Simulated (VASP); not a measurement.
Al3Ru2:

```
Al Ru
1.0
     1.61955    0.93505    7.50745
    -1.61955    0.93505    7.50745
     0.00000   -1.87010    7.50745
Al Ru
3 2
Direct
  0.00000 0.00000 0.00000
  0.20950 0.20950 0.20950
  0.79050 0.79050 0.79050
  0.40000 0.40000 0.40000
  0.60000 0.60000 0.60000
```

| Quantity | Value |
| --- | --- |
| Program | VASP 6.6.1 |
| Task | relaxation of cell and atoms |
| Functional | PBE |
| Potentials or basis | VASP PAW PBE potentials, release 64 (Al, Ru_pv) |
| Cutoff | 600 eV |
| k mesh | 6 × 6 × 6 |
| Occupations | gaussian, width 0.1 eV |
| Spin | no spin polarisation |

At the start: pressure 34.7 GPa; volume 13.64 Å³/atom.

Where does the relaxation end?

Over 17 steps the energy falls by 754.9 meV/atom and the volume is 14.58 Å³/atom (+6.9 %); space group R-3m (No. 166, to 0.1 Å) before and after.

Step by step:
```
step  energy change (eV)  largest force (eV/Å)  pressure (GPa)  volume (Å³)
   1              0.0000                2.6658           34.69        68.21
   2             -0.1958                1.2653          -18.92       101.55
   3             -1.6168                0.3671           -3.61        82.90
   4             -1.6196                0.3894           -2.78        82.38
   5             -2.1975                0.2206           -4.57        81.84
   6             -3.0661                0.5835           -6.65        79.94
   7             -3.1560                1.4975            2.43        73.10
   8             -3.4474                1.5528           -5.91        77.25
   9             -3.4149                0.7507           14.09        68.26
  10             -3.6431                1.0867            2.22        72.62
  11             -3.7350                0.2772           -1.74        74.05
  12             -3.7350                0.2765           -1.68        74.06
  13             -3.7578                0.4150            1.97        72.41
  14             -3.7591                0.3915            1.24        72.71
  15             -3.7719                0.0848           -0.56        73.26
  16             -3.7725                0.1016           -0.24        73.16
  17             -3.7747                0.0082            0.04        72.91
```

Final structure:
```yaml
crystal:
  lattice:
    - [1.43447, 0.82819, 10.22870]
    - [-1.43447, 0.82819, 10.22870]
    - [0.00000, -1.65638, 10.22870]
  atoms:
    - { symbol: Al, position: [0.00000, 0.00000, 0.00000] }
    - { symbol: Al, position: [0.20371, 0.20371, 0.20371] }
    - { symbol: Al, position: [0.79629, 0.79629, 0.79629] }
    - { symbol: Ru, position: [0.39887, 0.39887, 0.39887] }
    - { symbol: Ru, position: [0.60113, 0.60113, 0.60113] }
```

Caveat: the k points lie up to 0.42 Å⁻¹ apart in the final cell, too coarse for converged energies and pressures of a metal; a cell axis changed by over 15 % at a fixed basis, so the end point is rough.

Timing: the PBE cell relaxation behind this (5 atoms in its input) took 37 min (wall time) on one MPI rank of Intel Xeon Platinum 8488C (Sapphire Rapids). Launch command: `mpirun -np 1 vasp_std > vasp.out`. The host was shared with other jobs.
